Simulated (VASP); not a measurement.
Wanted: the native input for a VASP 6.6.1 run.

```yaml
Task: single point
Functional: PBEsol
Potentials_or_basis: VASP PAW PBE potentials, release 64 (Er)
Cutoff: 520 eV
k_mesh: 14 × 14 × 8
Occupations: gaussian, width 0.05 eV
Spin: collinear spin, ferromagnetic start
Starting_moments: "[3.0, 3.0] μB"
Dipole_correction: no
Further_INCAR_settings: ALGO = Normal; EDIFF = 1e-06; NBANDS = 33
```

The structure of Er lies in POSCAR:

```
Er
1.0
    3.5096668595      0.0000000000      0.0000000000
   -1.7548334298      3.0394606592      0.0000000000
    0.0000000000      0.0000000000      5.6965101157
Er
2
Direct
    0.3333333333      0.6666666667      0.7500000000
    0.6666666667      0.3333333333      0.2500000000
```

The input as run:

INCAR

```
PREC = Accurate
ENCUT = 520
EDIFF = 1E-6
ISMEAR = 0
SIGMA = 0.05
LREAL = False
LASPH = True
NELM = 150
ALGO = Normal
ISIF = 2
LWAVE = False
LCHARG = False
ISPIN = 2
MAGMOM = 3 3
LORBIT = 11
LMAXMIX = 6
GGA = PS
NBANDS = 33
```

KPOINTS

```
Automatic mesh
0
Gamma
  14 14 8
```

Potentials or basis: VASP PAW PBE potentials, release 64 (Er).

Run with:

```bash
$ cat potpaw_PBE.64/Er/POTCAR > POTCAR
$ mpirun -np 1 vasp_std > vasp.out
```

It gave:

```yaml
Pressure: -0.1 GPa
Net_moment: 4.47 μB per cell
Site_moments: Er +2.35 μB
Valence_electrons_inside_the_program's_atomic_spheres: Er 19.65
```

Caveat: the magnetic or orbital state may not be the lowest; the PAW data sets were made with another functional, which shifts forces and pressure a little.

Wall time 22 min on 1 thread of Intel(R) Xeon(R) Platinum 8488C (Sapphire Rapids), with other jobs on the host, peak memory 0.48 GiB.
